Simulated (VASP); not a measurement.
# AlNi (R3m) in VASP: electric field gradients with PBE

Aim: the electric field gradients of AlNi with PBE.

Program: VASP 6.6.1. These are calculated values, not measurements. Logs are shortened: lines on timing, memory, paths and dates and some standing lists are left out, and cuts for length are marked.

## 1. The cell of the first run

It takes space group R3m (No. 160, trigonal). The conventional cell has a = 4.074 Å, b = 4.074 Å, c = 4.990 Å, α = 90.00°, β = 90.00°, γ = 120.00°. Within 3.2 Å of Al (site symmetry 3m) lie 8 Ni at 2.42 to 2.58 Å and 6 Al at 2.88 Å. Within 3.2 Å of Ni (site symmetry 3m) lie 8 Al at 2.42 to 2.58 Å and 6 Ni at 2.88 Å.

## 2. Electric field gradients, PBE, collinear spin, ferromagnetic start

INCAR

```
SYSTEM = AlNi
ALGO = Normal
EDIFF = 1E-8
ENCUT = 520
GGA = PE
ISIF = 2
ISMEAR = 0
ISPIN = 2
LASPH = .True.
LCHARG = .False.
LEFG = .True.
LMAXMIX = 4
LORBIT = 11
LREAL = .False.
LWAVE = .False.
MAGMOM = 0 1.5
NBANDS = 18
NELM = 150
PREC = Accurate
SIGMA = 0.15
```

KPOINTS

```
k-points
0
Gamma
  14 14 14
  0 0 0
```

POSCAR

```
AlNi
1.0
    2.8810000000      0.0000000000      0.0000000000
    0.0000000000      2.8810000000      0.0000000000
    0.0000000000      0.0000000000      2.8810000000
Al Ni
1 1
Direct
    0.0000000000      0.0000000000      0.0000000000
    0.5160319334      0.5160319334      0.5160319334
```

Potentials or basis: VASP PAW PBE potentials, release 64 (Al, Ni).

Started as:

```console
$ cat potpaw_PBE.64/Al/POTCAR potpaw_PBE.64/Ni/POTCAR > POTCAR
$ mpirun -np 1 vasp_std > vasp.out
```

OUTCAR:

```text
SYSTEM = AlNi
   EDIFF = 1E-8
   ENCUT = 520
   GGA = PE
   ISIF = 2
   ISMEAR = 0
   ISPIN = 2
   LASPH = .True.
   LORBIT = 11
   LREAL = .False.
   NELM = 150
   PREC = Accurate

 ion  position               nearest neighbor table
   1  0.000  0.000  0.000-   2 2.42   2 2.47   2 2.47   2 2.47   2 2.52   2 2.52   2 2.52   2 2.58

   2  0.516  0.516  0.516-   1 2.42   1 2.47   1 2.47   1 2.47   1 2.52   1 2.52   1 2.52   1 2.58

  LATTYP: Found a simple cubic cell.
 ALAT       =     2.8810000000

  Lattice vectors:

 A1 = (   2.8810000000,   0.0000000000,   0.0000000000)
 A2 = (   0.0000000000,   2.8810000000,   0.0000000000)
 A3 = (   0.0000000000,   0.0000000000,   2.8810000000)

Analysis of symmetry for initial positions (statically):
=====================================================================
 Subroutine PRICEL returns:
 Original cell was already a primitive cell.

 Routine SETGRP: Setting up the symmetry group for a
 simple cubic supercell.

 Subroutine GETGRP returns: Found  6 space group operations
 (whereof  6 operations were pure point group operations)
 out of a pool of 48 trial point group operations.

The static configuration has the point symmetry C_3v.

Analysis of symmetry for dynamics (positions and initial velocities):
=====================================================================
 Subroutine PRICEL returns:
 Original cell was already a primitive cell.

 Routine SETGRP: Setting up the symmetry group for a
 simple cubic supercell.

 Subroutine GETGRP returns: Found  6 space group operations
 (whereof  6 operations were pure point group operations)
 out of a pool of 48 trial point group operations.

The dynamic configuration has the point symmetry C_3v.

Analysis of structural, dynamic, and magnetic symmetry:
=====================================================================
 Subroutine PRICEL returns:
 Original cell was already a primitive cell.

 Routine SETGRP: Setting up the symmetry group for a
 simple cubic supercell.

 Subroutine GETGRP returns: Found  6 space group operations
 (whereof  6 operations were pure point group operations)
 out of a pool of 48 trial point group operations.

The overall configuration has the point symmetry C_3v.

 Subroutine INISYM returns: Found  6 space group operations
 (whereof  6 operations are pure point group operations),
 and found     1 'primitive' translations

----------------------------------------------------------------------------------------

                                     Primitive cell

  volume of cell :      23.9128

  direct lattice vectors                    reciprocal lattice vectors
     2.881000000  0.000000000  0.000000000     0.347101701  0.000000000  0.000000000
     0.000000000  2.881000000  0.000000000     0.000000000  0.347101701  0.000000000
     0.000000000  0.000000000  2.881000000     0.000000000  0.000000000  0.347101701

  length of vectors
     2.881000000  2.881000000  2.881000000     0.347101701  0.347101701  0.347101701

  position of ions in fractional coordinates (direct lattice)
     0.000000000  0.000000000  0.000000000
     0.516031933  0.516031933  0.516031933

  ion indices of the primitive-cell ions
   primitive index   ion index
                 1           1
                 2           2

----------------------------------------------------------------------------------------

 KPOINTS: k-points

Automatic generation of k-mesh.
 Grid dimensions read from file:
 generate k-points for:   14   14   14

 Generating k-lattice:

[... 61 lines left out ...]
   EDIFF  = 0.1E-07   stopping-criterion for ELM
   LREAL  =      F    real-space projection
   EDIFFG = 0.1E-06   stopping-criterion for IOM
   NSW    =      0    number of steps for IOM
   IBRION =     -1    ionic relax: 0-MD 1-quasi-New 2-CG
   NFREE  =      0    steps in history (QN), initial steepest desc. (CG)
   ISIF   =      2    stress and relaxation
   ISYM   =      2    0-nonsym 1-usesym 2-fastsym
   POTIM  = 0.5000    time-step for ionic-motion
   TEBEG  =    0.0;   TEEND  =   0.0 temperature during run
   PSTRESS=    0.0 pullay stress
   NELECT =      13.0000    total number of electrons
   NUPDOWN=      -1.0000    fix difference up-down
   EMIN   =  10.00;   EMAX   =-10.00  energy-range for DOS
   EFERMI =   0.00;   METHOD = LEGACY
   ISMEAR =     0;   SIGMA  =   0.15  broadening in eV -4-tet -1-fermi 0-gaus
   EFERMI_NEDOS =   21; number of points for ismear=-14 and -15
   IALGO  =     38    algorithm
   IMIX   =      4    mixing-type and parameters
     AMIX     =   0.40;   BMIX     =  1.00
     AMIX_MAG =   1.60;   BMIX_MAG =  1.00
  volume/ion in A,a.u.               =      11.96        80.69
  Fermi-wavevector in a.u.,A,eV,Ry     =   1.336122  2.524904 24.289410  1.785221
  Thomas-Fermi vector in A             =   2.464773
   LORBIT       =     11    0 simple, 1 ext, 2 COOP (PROOUT), +10 PAW based schemes
   GGA     = PE    functional components
   LHFCALC =     F    Hartree Fock is set to
   AEXX    =    0.0000 exact exchange contribution
   IVDW    =     0    specifies the selected vdW correction
   LEPSILON=     F    determine dielectric tensor
   LRPA    =     F    only Hartree local field effects (RPA)
 spin polarized calculation
 Gauss-broadening in eV      SIGMA  =   0.15
  energy-cutoff  :      520.00
  volume of cell :       23.91
 maximum number of plane-waves:       660
 NGX is ok and might be reduce to    24

 number of electron      13.0000002 magnetization       0.0000829

 number of electron      13.0000002 magnetization      -0.0000039

 Free energy of the ion-electron system (eV)
  ---------------------------------------------------
  ext. energy  EPLUGINS =         0.00000000
  ---------------------------------------------------
  free energy    TOTEN  =       -10.52137462 eV

  energy without entropy =      -10.51063965  energy(sigma->0) =      -10.51600714

 E-fermi :  10.0021     XC(G=0): -12.0466

 val. band max:        9.9863308257   @ k =   0.3571   0.1429   0.1429
 cond. band min:      10.0292016865   @ k =  -0.0714   0.2857   0.3571
 fundamental gap:      0.0428708609
 Fermi energy:        10.0020967008

 spin component 1

 k-point     1 :       0.0000    0.0000    0.0000
  band No.  band energies     occupation
      1      -1.1112      1.00000
      2       6.7919      1.00000
      3       6.7919      1.00000
      4       8.4714      1.00000
      5       8.4809      1.00000
      6       8.4809      1.00000
[... 493 lines left out ...]
     17      31.9363      0.00000
     18      34.3974      0.00000

 [... further k-points ...]

 spin component 2

 k-point     1 :       0.0000    0.0000    0.0000
  band No.  band energies     occupation
      1      -1.1112      1.00000
      2       6.7919      1.00000
      3       6.7919      1.00000
      4       8.4714      1.00000
      5       8.4809      1.00000
      6       8.4809      1.00000
[... 493 lines left out ...]
     17      31.9363      0.00000
     18      34.3974      0.00000

 [... further k-points ...]

------------------------ aborting loop because EDIFF is reached ----------------------------------------

  FORCE on cell =-STRESS in cart. coord.  units (eV):
  Direction    XX          YY          ZZ          XY          YZ          ZX
  --------------------------------------------------------------------------------------
  -------------------------------------------------------------------------------------
  Total        0.3765266      0.3765266      0.3765266      0.0465993      0.0465993      0.0465993
  in kB       25.2276340     25.2276340     25.2276340      3.1221932      3.1221932      3.1221932
  external PRESSURE =      25.2276340 kB  Pullay stress =       0.0000000 kB

 VOLUME and BASIS-vectors are now :
 -----------------------------------------------------------------------------
  energy-cutoff  :      520.00
  volume of cell :       23.91
      direct lattice vectors                 reciprocal lattice vectors
     2.881000000  0.000000000  0.000000000     0.347101701  0.000000000  0.000000000
     0.000000000  2.881000000  0.000000000     0.000000000  0.347101701  0.000000000
     0.000000000  0.000000000  2.881000000     0.000000000  0.000000000  0.347101701

 POSITION                                       TOTAL-FORCE (eV/Angst)
 -----------------------------------------------------------------------------------
      0.00000      0.00000      0.00000         0.280312      0.280312      0.280312
      1.48669      1.48669      1.48669        -0.280312     -0.280312     -0.280312
 -----------------------------------------------------------------------------------
    total drift:                                0.000256      0.000256      0.000241

  FREE ENERGIE OF THE ION-ELECTRON SYSTEM (eV)
  ---------------------------------------------------
  free  energy   TOTEN  =       -10.5213746238 eV

  energy  without entropy=      -10.5106396481  energy(sigma->0) =      -10.51600714

 Electric field gradients (V/A^2)
---------------------------------------------------------------------
 ion       V_xx      V_yy      V_zz      V_xy      V_xz      V_yz
---------------------------------------------------------------------
   1      -0.000    -0.000    -0.000    -0.111    -0.111    -0.111
   2       0.000     0.000     0.000    -0.134    -0.134    -0.134
---------------------------------------------------------------------

 Electric field gradients after diagonalization (V/A^2)
 (convention: |V_zz| > |V_xx| > |V_yy|)
----------------------------------------------------------------------
 ion       V_xx      V_yy      V_zz     asymmetry (V_yy - V_xx)/ V_zz
----------------------------------------------------------------------
   1       0.111     0.111    -0.221       0.000
   2       0.134     0.134    -0.269       0.000
----------------------------------------------------------------------

           NMR quadrupolar parameters

 Cq : quadrupolar parameter    Cq=e*Q*V_zz/h
 eta: asymmetry parameters     (V_yy - V_xx)/ V_zz
 Q  : nuclear electric quadrupole moment in mb (millibarn)
----------------------------------------------------------------------
 ion       Cq(MHz)       eta       Q (mb)
----------------------------------------------------------------------
   1      -0.001       0.000       1.000
   2      -0.001       0.000       1.000
----------------------------------------------------------------------

 total charge

# of ion       s       p       d       tot
------------------------------------------
    1        0.385   0.415   0.000   0.800
    2        0.476   0.516   8.476   9.469
--------------------------------------------------
tot          0.862   0.931   8.476  10.268

 magnetization (x)

# of ion       s       p       d       tot
------------------------------------------
    1        0.000   0.000   0.000   0.000
    2       -0.000   0.000   0.000   0.000
--------------------------------------------------
tot          0.000   0.000   0.000   0.000
```

It took 2.2 min on 1 thread of Intel Xeon Platinum 8259CL at 2.50GHz (Skylake/Cascade Lake), shared host; peak memory 0.3 GiB.

What came out:

| Quantity | Value |
| --- | --- |
| Free energy | -10.5214 eV |
| Pressure | 2.5 GPa |
| Largest force | 0.486 eV/Å |
| Net moment | 0.00 μB per cell |
| Largest electric field gradient by atom | Al -0.22; Ni -0.27 V/Å² |
| Valence electrons inside the program's atomic spheres | Al 0.80; Ni 9.47 |

Forces on the atoms (eV/Å):
```
Al   0.280  0.280  0.280
Ni  -0.280 -0.280 -0.280
```

Caveat: the moments typed at the start vanished in this run; without QUAD_EFG the Cq values of the log hold for a quadrupole moment of 1 mb, not for the nuclei.
